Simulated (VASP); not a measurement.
# Sr2Br (Pmmn) in VASP: further runs, part 2 of 2

VASP 6.6.1. Earlier steps stand in the parts before.

## (3) Single point, PBE

This run uses another cell than the first one, of 42.40 Å³/atom.

The input, INCAR:

```
  PREC = Accurate
  ENCUT = 520
  EDIFF = 1E-6
  ISMEAR = 0
  SIGMA = 0.1
  LREAL = F
  LASPH = T
  NELM = 60
  ALGO = Normal
  ISIF = 2
  LWAVE = F
  LCHARG = T
  GGA = PE
  LELF = T
  LVHAR = T
  NBANDS = 36
```

The input, KPOINTS:

```
Automatic mesh
0
Gamma
  4 4 4
```

The input, POSCAR:

```
Sr2Br
1.0
    4.1358929652      0.0000000000      0.0000000000
    0.0000000000      7.6065182217      0.0000000000
    0.0000000000      0.0000000000      8.0863737295
Sr Br
4 2
Direct
    0.0000000000      0.7503525008      0.2904410598
    0.0000000000      0.2496474992      0.2904410598
    0.5000000000      0.2503525008      0.7095589402
    0.5000000000      0.7496474992      0.7095589402
    0.0000000000      0.0000000000      0.9567886386
    0.5000000000      0.5000000000      0.0432113614
```

Potentials or basis: VASP PAW PBE potentials, release 64 (Sr_sv, Br).

On the command line:

```sh
> cat potpaw_PBE.64/Sr_sv/POTCAR potpaw_PBE.64/Br/POTCAR > POTCAR
> mpirun -np 1 vasp_std > vasp.out
```

OUTCAR:

```text
PREC = Accurate
   ENCUT = 520
   EDIFF = 1E-6
   ISMEAR = 0
   LREAL = F
   LASPH = T
   NELM = 60
   ISIF = 2
   GGA = PE

 ion  position               nearest neighbor table
   1  0.000  0.750  0.290-   5 3.30   6 3.45   6 3.45   2 3.80   2 3.81   4 3.97   4 3.97
   2  0.000  0.250  0.290-   5 3.30   6 3.45   6 3.45   1 3.80   1 3.81   3 3.97   3 3.97
   3  0.500  0.250  0.710-   6 3.30   5 3.45   5 3.45   4 3.80   4 3.81   2 3.97   2 3.97
   4  0.500  0.750  0.710-   6 3.30   5 3.45   5 3.45   3 3.80   3 3.81   1 3.97   1 3.97
   5  0.000  0.000  0.957-   1 3.30   2 3.30   3 3.45   4 3.45   3 3.45   4 3.45
   6  0.500  0.500  0.043-   3 3.30   4 3.30   1 3.45   2 3.45   1 3.45   2 3.45

  LATTYP: Found a simple orthorhombic cell.
 ALAT       =     4.1358929652
 B/A-ratio  =     1.8391477453
 C/A-ratio  =     1.9551699712

  Lattice vectors:

 A1 = (   4.1358929652,   0.0000000000,   0.0000000000)
 A2 = (   0.0000000000,   7.6065182217,   0.0000000000)
 A3 = (   0.0000000000,   0.0000000000,   8.0863737295)

Analysis of symmetry for initial positions (statically):
=====================================================================
 Subroutine PRICEL returns:
 Original cell was already a primitive cell.

 Routine SETGRP: Setting up the symmetry group for a
 simple orthorhombic supercell.

 Subroutine GETGRP returns: Found  8 space group operations
 (whereof  4 operations were pure point group operations)
 out of a pool of  8 trial point group operations.

The static configuration has the point symmetry C_2v.
 The point group associated with its full space group is D_2h.

Analysis of symmetry for dynamics (positions and initial velocities):
=====================================================================
 Subroutine PRICEL returns:
 Original cell was already a primitive cell.

 Routine SETGRP: Setting up the symmetry group for a
 simple orthorhombic supercell.

 Subroutine GETGRP returns: Found  8 space group operations
 (whereof  4 operations were pure point group operations)
 out of a pool of  8 trial point group operations.

The dynamic configuration has the point symmetry C_2v.
 The point group associated with its full space group is D_2h.

 Subroutine INISYM returns: Found  8 space group operations
 (whereof  4 operations are pure point group operations),
 and found     1 'primitive' translations

----------------------------------------------------------------------------------------

                                     Primitive cell

  volume of cell :     254.3953

  direct lattice vectors                    reciprocal lattice vectors
     4.135892965  0.000000000  0.000000000     0.241785754  0.000000000  0.000000000
     0.000000000  7.606518222  0.000000000     0.000000000  0.131466194  0.000000000
     0.000000000  0.000000000  8.086373729     0.000000000  0.000000000  0.123664826

  length of vectors
     4.135892965  7.606518222  8.086373729     0.241785754  0.131466194  0.123664826

  position of ions in fractional coordinates (direct lattice)
     0.000000000  0.750352501  0.290441060
     0.000000000  0.249647499  0.290441060
     0.500000000  0.250352501  0.709558940
     0.500000000  0.749647499  0.709558940
     0.000000000  0.000000000  0.956788639
     0.500000000  0.500000000  0.043211361

  ion indices of the primitive-cell ions
[... 39 lines left out ...]
  0.000000  0.250000  0.000000      2.000000
  0.250000  0.250000  0.000000      4.000000
  0.500000  0.250000  0.000000      2.000000
[... 16 lines left out ...]
  0.250000  0.250000  0.500000      4.000000
  0.500000  0.250000  0.500000      2.000000
 [... further k-points ...]
   k-points           NKPTS =     27   k-points in BZ     NKDIM =     27   number of bands    NBANDS=     36
   number of dos      NEDOS =    301   number of ions     NIONS =      6
   total plane-waves  NPLWV = 115200
   dimension x,y,z NGX =    32 NGY =   60 NGZ =   60
   dimension x,y,z NGXF=    64 NGYF=  120 NGZF=  120
   ions per type =               4   2
   NGX,Y,Z   is equivalent  to a cutoff of  12.86, 13.11, 12.34 a.u.
   NGXF,Y,Z  is equivalent  to a cutoff of  25.73, 26.23, 24.67 a.u.
 SYSTEM =  unknown system
   PREC   = accura    normal or accurate (medium, high low for compatibility)
   ISTART =      0    job   : 0-new  1-cont  2-samecut
   ICHARG =      2    charge: 1-file 2-atom 10-const
   ISPIN  =      1    spin polarized calculation?
   LNONCOLLINEAR =      F non collinear calculations
   LSORBIT =      F    spin-orbit coupling
   LASPH  =      T    aspherical Exc in radial PAW
   ENCUT  =  520.0 eV  38.22 Ry    6.18 a.u.   7.69 14.14 15.04*2*pi/ulx,y,z
   NELM   =     60;   NELMIN=  2; NELMDL= -5     # of ELM steps
   EDIFF  = 0.1E-05   stopping-criterion for ELM
   LREAL  =      F    real-space projection
   EDIFFG = 0.1E-04   stopping-criterion for IOM
   NSW    =      0    number of steps for IOM
   IBRION =     -1    ionic relax: 0-MD 1-quasi-New 2-CG
   NFREE  =      0    steps in history (QN), initial steepest desc. (CG)
   ISIF   =      2    stress and relaxation
   ISYM   =      2    0-nonsym 1-usesym 2-fastsym
   POTIM  = 0.5000    time-step for ionic-motion
   TEBEG  =    0.0;   TEEND  =   0.0 temperature during run
   PSTRESS=    0.0 pullay stress
   NELECT =      54.0000    total number of electrons
   NUPDOWN=      -1.0000    fix difference up-down
   EMIN   =  10.00;   EMAX   =-10.00  energy-range for DOS
   EFERMI =   0.00;   METHOD = LEGACY
   ISMEAR =     0;   SIGMA  =   0.10  broadening in eV -4-tet -1-fermi 0-gaus
   EFERMI_NEDOS =   21; number of points for ismear=-14 and -15
   IALGO  =     38    algorithm
   IMIX   =      4    mixing-type and parameters
     AMIX     =   0.40;   BMIX     =  1.00
     AMIX_MAG =   1.60;   BMIX_MAG =  1.00
  volume/ion in A,a.u.               =      42.40       286.12
  Fermi-wavevector in a.u.,A,eV,Ry     =   0.976569  1.845448 12.975708  0.953688
  Thomas-Fermi vector in A             =   2.107198
   LORBIT       =      0    0 simple, 1 ext, 2 COOP (PROOUT), +10 PAW based schemes
   GGA     = PE    functional components
   LHFCALC =     F    Hartree Fock is set to
   AEXX    =    0.0000 exact exchange contribution
   IVDW    =     0    specifies the selected vdW correction
   LEPSILON=     F    determine dielectric tensor
   LRPA    =     F    only Hartree local field effects (RPA)
 non-spin polarized calculation
 Gauss-broadening in eV      SIGMA  =   0.10
  energy-cutoff  :      520.00
  volume of cell :      254.40
 maximum number of plane-waves:      6898
 NGX is ok and might be reduce to    32

 number of electron      54.0000000 magnetization

 Free energy of the ion-electron system (eV)
  ---------------------------------------------------
  ext. energy  EPLUGINS =         0.00000000
  ---------------------------------------------------
  free energy    TOTEN  =       -14.80674895 eV

  energy without entropy =      -14.77794559  energy(sigma->0) =      -14.79234727

 E-fermi :   2.7617     XC(G=0):  -7.8168

 val. band max:        2.7546632351   @ k =   0.2500   0.2500   0.2500
 cond. band min:       2.7686910371   @ k =   0.5000   0.0000   0.5000
 fundamental gap:      0.0140278020
 Fermi energy:         2.7617459794

 k-point     1 :       0.0000    0.0000    0.0000
  band No.  band energies     occupation
      1     -34.2076      2.00000
      2     -34.1955      2.00000
      3     -34.1863      2.00000
      4     -34.1746      2.00000
      5     -16.4336      2.00000
      6     -16.3755      2.00000
[... 925 lines left out ...]
     35       5.2408      0.00000
     36       5.2416      0.00000

 [... further k-points ...]

------------------------ aborting loop because EDIFF is reached ----------------------------------------

  FORCE on cell =-STRESS in cart. coord.  units (eV):
  Direction    XX          YY          ZZ          XY          YZ          ZX
  --------------------------------------------------------------------------------------
  -------------------------------------------------------------------------------------
  Total        0.0064318      0.1708846      0.1647193      0.0000000      0.0000000      0.0000000
  in kB        0.0405073      1.0762287      1.0373994      0.0000000      0.0000000      0.0000000
  external PRESSURE =       0.7180452 kB  Pullay stress =       0.0000000 kB

 VOLUME and BASIS-vectors are now :
 -----------------------------------------------------------------------------
  energy-cutoff  :      520.00
  volume of cell :      254.40
      direct lattice vectors                 reciprocal lattice vectors
     4.135892965  0.000000000  0.000000000     0.241785754  0.000000000  0.000000000
     0.000000000  7.606518222  0.000000000     0.000000000  0.131466194  0.000000000
     0.000000000  0.000000000  8.086373729     0.000000000  0.000000000  0.123664826

 POSITION                                       TOTAL-FORCE (eV/Angst)
 -----------------------------------------------------------------------------------
      0.00000      5.70757      2.34861         0.000000     -0.002642      0.001900
      0.00000      1.89895      2.34861         0.000000      0.002642      0.001900
      2.06795      1.90431      5.73776        -0.000000     -0.002642     -0.001900
      2.06795      5.70221      5.73776         0.000000      0.002642     -0.001900
      0.00000      0.00000      7.73695         0.000000      0.000000      0.000885
      2.06795      3.80326      0.34942         0.000000      0.000000     -0.000885
 -----------------------------------------------------------------------------------
    total drift:                                0.000000      0.000000     -0.000000

  FREE ENERGIE OF THE ION-ELECTRON SYSTEM (eV)
  ---------------------------------------------------
  free  energy   TOTEN  =       -14.8067489526 eV

  energy  without entropy=      -14.7779455895  energy(sigma->0) =      -14.79234727
```

stdout:

```text
POSCAR found type information on POSCAR SrBr
 POSCAR found :  2 types and       6 ions
 scaLAPACK will be used
 LDA part: xc-table for (Slater+PW92), standard interpolation
 POSCAR, INCAR and KPOINTS ok, starting setup
 FFT: planning ... GRIDC
 FFT: planning ... GRID_SOFT
 FFT: planning ... GRID
 WAVECAR not read
 entering main loop
```

Run time: 7.2 min. Hardware: 1 thread of Intel Xeon 8259CL, shared host; peak memory 0.46 GiB.

What came out:

```yaml
Free_energy: -14.8067 eV
Pressure: 0.1 GPa
Largest_force: 0.003 eV/Å
Band_gap_on_the_k_mesh: zero (bands 27 and 28 overlap by 0.91 eV)
```

Forces in eV/Å, atoms in the order of the input:
```
Sr   0.000 -0.003  0.002
Sr   0.000  0.003  0.002
Sr   0.000 -0.003 -0.002
Sr   0.000  0.003 -0.002
Br   0.000  0.000  0.001
Br   0.000  0.000 -0.001
```

Caveat: the k points lie up to 0.38 Å⁻¹ apart, too coarse for converged energies and pressures of a metal.
